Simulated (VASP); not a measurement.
# Cd4O3 (P-6m2) in VASP: single point with PBE

Aim: the single point of Cd4O3 with PBE.

Program: VASP 6.6.1. These are calculated values, not measurements. Logs are shortened: lines on timing, memory, paths and dates and some standing lists are left out, and cuts for length are marked.

### 1 The cell of the first run

Symmetry: P-6m2, No. 187, hexagonal system. Conventional cell: a = 5.193 Å, b = 5.193 Å, c = 5.738 Å, α = 90.00°, β = 90.00°, γ = 120.00°. Cd (site symmetry 3m) has 3 O at 2.21 Å and 5 Cd at 2.69 to 3.05 Å within 3.1 Å. Cd (site symmetry 3m) has 5 Cd at 2.82 to 3.00 Å and 6 O at 2.96 Å within 3.7 Å. Within 3.0 Å of O (site symmetry mm2) lie 6 Cd at 2.21 to 2.96 Å and 4 O at 2.41 to 2.78 Å.

The cell was generated, and may not be a known phase.

### 2 Single point, PBE

INCAR

```
ALGO = Normal ; EDIFF = 1E-6
ENCUT = 600 ; GGA = PE
GGA_COMPAT = False ; ISIF = 2
ISMEAR = 0 ; LASPH = True
LCHARG = False ; LREAL = False
LWAVE = False ; NBANDS = 42
NELM = 120 ; PREC = Accurate
SIGMA = 0.2
```

KPOINTS

```
k-points
0
Gamma
  4 4 2
```

POSCAR

```
Cd4O3
1.0
    5.1925592808     -0.0000000034      0.0000000000
   -2.5962796375      4.4968882496      0.0000000000
    0.0000000000      0.0000000000      5.7383822216
Cd O
4 3
Direct
    0.3333333333      0.6666666667      0.7653304996
    0.3333333333      0.6666666667      0.2346695004
    0.0000000000      0.0000000000      0.7461424185
    0.0000000000      0.0000000000      0.2538575815
    0.5119756547      0.4880243453      0.5000000000
    0.5119756547      1.0239513094      0.5000000000
   -0.0239513094      0.4880243453      0.5000000000
```

Potentials or basis: VASP PAW PBE potentials, release 64 (Cd, O).

On the command line:

```sh
$ cat potpaw_PBE.64/Cd/POTCAR potpaw_PBE.64/O/POTCAR > POTCAR
$ mpirun -np 1 vasp_std > vasp.out
```

OUTCAR:

```text
EDIFF = 1E-6
   ENCUT = 600
   GGA = PE
   ISIF = 2
   ISMEAR = 0
   LASPH = True
   LREAL = False
   NELM = 120
   PREC = Accurate

 ion  position               nearest neighbor table
   1  0.333  0.667  0.765-   7 2.21   6 2.21   5 2.21   2 2.69   3 3.00   3 3.00   3 3.00   2 3.05

   2  0.333  0.667  0.235-   7 2.21   6 2.21   5 2.21   1 2.69   4 3.00   4 3.00   4 3.00   1 3.05

   3  0.000  0.000  0.746-   4 2.82   4 2.91   1 3.00   1 3.00   1 3.00
   4  0.000  0.000  0.254-   3 2.82   3 2.91   2 3.00   2 3.00   2 3.00
   5  0.512  0.488  0.500-   1 2.21   2 2.21
   6  0.512  0.024  0.500-   1 2.21   2 2.21
   7  0.976  0.488  0.500-   1 2.21   2 2.21

  LATTYP: Found a hexagonal cell.
 ALAT       =     5.1925592808
 C/A-ratio  =     1.1051163619

  Lattice vectors:

 A1 = (   5.1925592808,  -0.0000000034,   0.0000000000)
 A2 = (  -2.5962796375,   4.4968882496,   0.0000000000)
 A3 = (   0.0000000000,   0.0000000000,   5.7383822216)

Analysis of symmetry for initial positions (statically):
=====================================================================
 Subroutine PRICEL returns:
 Original cell was already a primitive cell.

 Routine SETGRP: Setting up the symmetry group for a
 hexagonal supercell.

 Subroutine GETGRP returns: Found 12 space group operations
 (whereof 12 operations were pure point group operations)
 out of a pool of 24 trial point group operations.

The static configuration has the point symmetry D_3h.

Analysis of symmetry for dynamics (positions and initial velocities):
=====================================================================
 Subroutine PRICEL returns:
 Original cell was already a primitive cell.

 Routine SETGRP: Setting up the symmetry group for a
 hexagonal supercell.

 Subroutine GETGRP returns: Found 12 space group operations
 (whereof 12 operations were pure point group operations)
 out of a pool of 24 trial point group operations.

The dynamic configuration has the point symmetry D_3h.

 Subroutine INISYM returns: Found 12 space group operations
 (whereof 12 operations are pure point group operations),
 and found     1 'primitive' translations

----------------------------------------------------------------------------------------

                                     Primitive cell

  volume of cell :     133.9933

  direct lattice vectors                    reciprocal lattice vectors
     5.192559281 -0.000000003  0.000000000     0.192583261  0.111187998  0.000000000
    -2.596279637  4.496888250  0.000000000     0.000000000  0.222375995  0.000000000
     0.000000000  0.000000000  5.738382222     0.000000000  0.000000000  0.174265143

  length of vectors
     5.192559281  5.192559281  5.738382222     0.222375995  0.222375995  0.174265143

  position of ions in fractional coordinates (direct lattice)
     0.333333333  0.666666667  0.765330500
     0.333333333  0.666666667  0.234669500
     0.000000000  0.000000000  0.746142418
     0.000000000  0.000000000  0.253857582
     0.511975655  0.488024345  0.500000000
     0.511975655  0.023951309  0.500000000
     0.976048691  0.488024345  0.500000000

  ion indices of the primitive-cell ions
   primitive index   ion index
                 1           1
                 2           2
                 3           3
                 4           4
                 5           5
                 6           6
                 7           7

----------------------------------------------------------------------------------------

 KPOINTS: k-points

Automatic generation of k-mesh.
 Grid dimensions read from file:
 generate k-points for:    4    4    2

 Generating k-lattice:

  Cartesian coordinates                     Fractional coordinates (reciprocal lattice)
     0.048145815  0.027796999  0.000000000     0.250000000 -0.000000000  0.000000000
     0.000000000  0.055593999  0.000000000     0.000000000  0.250000000  0.000000000
     0.000000000  0.000000000  0.087132572     0.000000000  0.000000000  0.500000000

  Length of vectors
     0.055593999  0.055593999  0.087132572

  Shift w.r.t. Gamma in fractional coordinates (k-lattice)
     0.000000000  0.000000000  0.000000000

 Subroutine IBZKPT returns following result:
 ===========================================

 Found      8 irreducible k-points:

 Following reciprocal coordinates:
            Coordinates               Weight
  0.000000  0.000000  0.000000      1.000000
  0.250000 -0.000000  0.000000      6.000000
  0.500000 -0.000000  0.000000      3.000000
  0.250000  0.250000  0.000000      6.000000
  0.000000  0.000000  0.500000      1.000000
  0.250000 -0.000000  0.500000      6.000000
  0.500000 -0.000000  0.500000      3.000000
  0.250000  0.250000  0.500000      6.000000
   k-points           NKPTS =      8   k-points in BZ     NKDIM =      8   number of bands    NBANDS=     42
   number of dos      NEDOS =    301   number of ions     NIONS =      7
   total plane-waves  NPLWV =  84672
   dimension x,y,z NGX =    42 NGY =   42 NGZ =   48
   dimension x,y,z NGXF=    84 NGYF=   84 NGZF=   96
   ions per type =               4   3
   NGX,Y,Z   is equivalent  to a cutoff of  13.45, 13.45, 13.91 a.u.
   NGXF,Y,Z  is equivalent  to a cutoff of  26.89, 26.89, 27.81 a.u.
 SYSTEM =  unknown system
   PREC   = accura    normal or accurate (medium, high low for compatibility)
   ISTART =      0    job   : 0-new  1-cont  2-samecut
   ICHARG =      2    charge: 1-file 2-atom 10-const
   ISPIN  =      1    spin polarized calculation?
   LNONCOLLINEAR =      F non collinear calculations
   LSORBIT =      F    spin-orbit coupling
   LASPH  =      T    aspherical Exc in radial PAW
   ENCUT  =  600.0 eV  44.10 Ry    6.64 a.u.  10.37 10.37 11.46*2*pi/ulx,y,z
   NELM   =    120;   NELMIN=  2; NELMDL= -5     # of ELM steps
   EDIFF  = 0.1E-05   stopping-criterion for ELM
   LREAL  =      F    real-space projection
   EDIFFG = 0.1E-04   stopping-criterion for IOM
   NSW    =      0    number of steps for IOM
   IBRION =     -1    ionic relax: 0-MD 1-quasi-New 2-CG
   NFREE  =      0    steps in history (QN), initial steepest desc. (CG)
   ISIF   =      2    stress and relaxation
   ISYM   =      2    0-nonsym 1-usesym 2-fastsym
   POTIM  = 0.5000    time-step for ionic-motion
   TEBEG  =    0.0;   TEEND  =   0.0 temperature during run
   PSTRESS=    0.0 pullay stress
   NELECT =      66.0000    total number of electrons
   NUPDOWN=      -1.0000    fix difference up-down
   EMIN   =  10.00;   EMAX   =-10.00  energy-range for DOS
   EFERMI =   0.00;   METHOD = LEGACY
   ISMEAR =     0;   SIGMA  =   0.20  broadening in eV -4-tet -1-fermi 0-gaus
   EFERMI_NEDOS =   21; number of points for ismear=-14 and -15
   IALGO  =     38    algorithm
   IMIX   =      4    mixing-type and parameters
     AMIX     =   0.40;   BMIX     =  1.00
     AMIX_MAG =   1.60;   BMIX_MAG =  1.00
  volume/ion in A,a.u.               =      19.14       129.18
  Fermi-wavevector in a.u.,A,eV,Ry     =   1.292891  2.443209 22.743040  1.671566
  Thomas-Fermi vector in A             =   2.424570
   LORBIT       =      0    0 simple, 1 ext, 2 COOP (PROOUT), +10 PAW based schemes
   GGA     = PE    functional components
   LHFCALC =     F    Hartree Fock is set to
   AEXX    =    0.0000 exact exchange contribution
   IVDW    =     0    specifies the selected vdW correction
   LEPSILON=     F    determine dielectric tensor
   LRPA    =     F    only Hartree local field effects (RPA)
 non-spin polarized calculation
 Gauss-broadening in eV      SIGMA  =   0.20
  energy-cutoff  :      600.00
  volume of cell :      133.99
 maximum number of plane-waves:      4481
 NGX is ok and might be reduce to    42

 number of electron      66.0000017 magnetization

 Free energy of the ion-electron system (eV)
  ---------------------------------------------------
  ext. energy  EPLUGINS =         0.00000000
  ---------------------------------------------------
  free energy    TOTEN  =       -17.06647231 eV

  energy without entropy =      -16.93420003  energy(sigma->0) =      -17.00033617

 E-fermi :   0.7915     XC(G=0):  -9.7516

 val. band max:        0.7767135287   @ k =   0.2500   0.2500   0.0000
 cond. band min:       0.8386076461   @ k =   0.5000  -0.0000   0.0000
 fundamental gap:      0.0618941175
 Fermi energy:         0.7914985288

 k-point     1 :       0.0000    0.0000    0.0000
  band No.  band energies     occupation
      1     -16.8285      2.00000
      2     -15.6329      2.00000
      3     -15.6329      2.00000
      4      -8.5628      2.00000
      5      -8.1130      2.00000
      6      -8.1130      2.00000
[... 34 lines left out ...]
     41       6.8365      0.00000
     42       6.8365      0.00000

 k-point     2 :       0.2500   -0.0000    0.0000
  band No.  band energies     occupation
      1     -16.6928      2.00000
      2     -15.8055      2.00000
      3     -15.6385      2.00000
      4      -8.5526      2.00000
      5      -8.0861      2.00000
      6      -8.0618      2.00000
[... 34 lines left out ...]
     41       7.3770      0.00000
     42       8.2933      0.00000

 k-point     3 :       0.5000   -0.0000    0.0000
  band No.  band energies     occupation
      1     -16.4658      2.00000
      2     -16.0686      2.00000
      3     -15.6441      2.00000
      4      -8.5433      2.00000
      5      -8.0527      2.00000
      6      -8.0207      2.00000
[... 34 lines left out ...]
     41       8.1776      0.00000
     42       9.5967      0.00000

 k-point     4 :       0.2500    0.2500    0.0000
  band No.  band energies     occupation
      1     -16.4710      2.00000
      2     -16.0568      2.00000
      3     -15.6508      2.00000
      4      -8.5434      2.00000
      5      -8.0833      2.00000
      6      -8.0152      2.00000
[... 124 lines left out ...]
     41       7.5352      0.00000
     42       8.6315      0.00000

 k-point     7 :       0.5000   -0.0000    0.5000
  band No.  band energies     occupation
      1     -16.4602      2.00000
      2     -16.0614      2.00000
      3     -15.6415      2.00000
      4      -7.9445      2.00000
      5      -7.8831      2.00000
      6      -7.8534      2.00000
[... 34 lines left out ...]
     41       8.8238      0.00000
     42       9.6108      0.00000

 k-point     8 :       0.2500    0.2500    0.5000
  band No.  band energies     occupation
      1     -16.4652      2.00000
      2     -16.0499      2.00000
      3     -15.6483      2.00000
      4      -7.9433      2.00000
      5      -7.9335      2.00000
      6      -7.9030      2.00000
[... 34 lines left out ...]
     41       7.7743      0.00000
     42       8.8285      0.00000

------------------------ aborting loop because EDIFF is reached ----------------------------------------

  FORCE on cell =-STRESS in cart. coord.  units (eV):
  Direction    XX          YY          ZZ          XY          YZ          ZX
  --------------------------------------------------------------------------------------
  -------------------------------------------------------------------------------------
  Total        0.4433077      0.4433077      0.9201440     -0.0000000     -0.0000000      0.0000000
  in kB        5.3006956      5.3006956     11.0022960     -0.0000000     -0.0000000      0.0000000
  external PRESSURE =       7.2012291 kB  Pullay stress =       0.0000000 kB

 VOLUME and BASIS-vectors are now :
 -----------------------------------------------------------------------------
  energy-cutoff  :      600.00
  volume of cell :      133.99
      direct lattice vectors                 reciprocal lattice vectors
     5.192559281 -0.000000003  0.000000000     0.192583261  0.111187998  0.000000000
    -2.596279637  4.496888250  0.000000000     0.000000000  0.222375995  0.000000000
     0.000000000  0.000000000  5.738382222     0.000000000  0.000000000  0.174265143

 POSITION                                       TOTAL-FORCE (eV/Angst)
 -----------------------------------------------------------------------------------
      0.00000      2.99793      4.39176        -0.000000     -0.000000      0.213314
      0.00000      2.99793      1.34662        -0.000000     -0.000000     -0.213314
      0.00000      0.00000      4.28165        -0.000000     -0.000000      0.028945
      0.00000      0.00000      1.45673        -0.000000     -0.000000     -0.028945
      1.39142      2.19459      2.86919         0.136182     -0.078625     -0.000000
      2.59628      0.10771      2.86919         0.000000      0.157250     -0.000000
      3.80114      2.19459      2.86919        -0.136182     -0.078625     -0.000000
 -----------------------------------------------------------------------------------
    total drift:                                0.000000     -0.000000      0.000000

  FREE ENERGIE OF THE ION-ELECTRON SYSTEM (eV)
  ---------------------------------------------------
  free  energy   TOTEN  =       -17.0664723068 eV

  energy  without entropy=      -16.9342000259  energy(sigma->0) =      -17.00033617
```

It used 68 s of CPU time on 1 thread of Intel(R) Xeon(R) Processor (Emerald Rapids), on a shared host.

What came out:

- Free energy: -17.0665 eV
- Pressure: 0.7 GPa
- Largest force: 0.213 eV/Å
- Band gap on the k mesh: zero (bands 33 and 34 overlap by 0.36 eV)

Forces in eV/Å, atoms in the order of the input:
```
Cd   0.000  0.000  0.213
Cd   0.000  0.000 -0.213
Cd   0.000  0.000  0.029
Cd   0.000  0.000 -0.029
O    0.136 -0.079  0.000
O    0.000  0.157  0.000
O   -0.136 -0.079  0.000
```

Caveat: the k points lie up to 0.55 Å⁻¹ apart; semilocal functionals underestimate gaps, and a narrow one can read as zero.

The gap in the log of VASP goes by the Fermi energy; the results here count the filled bands.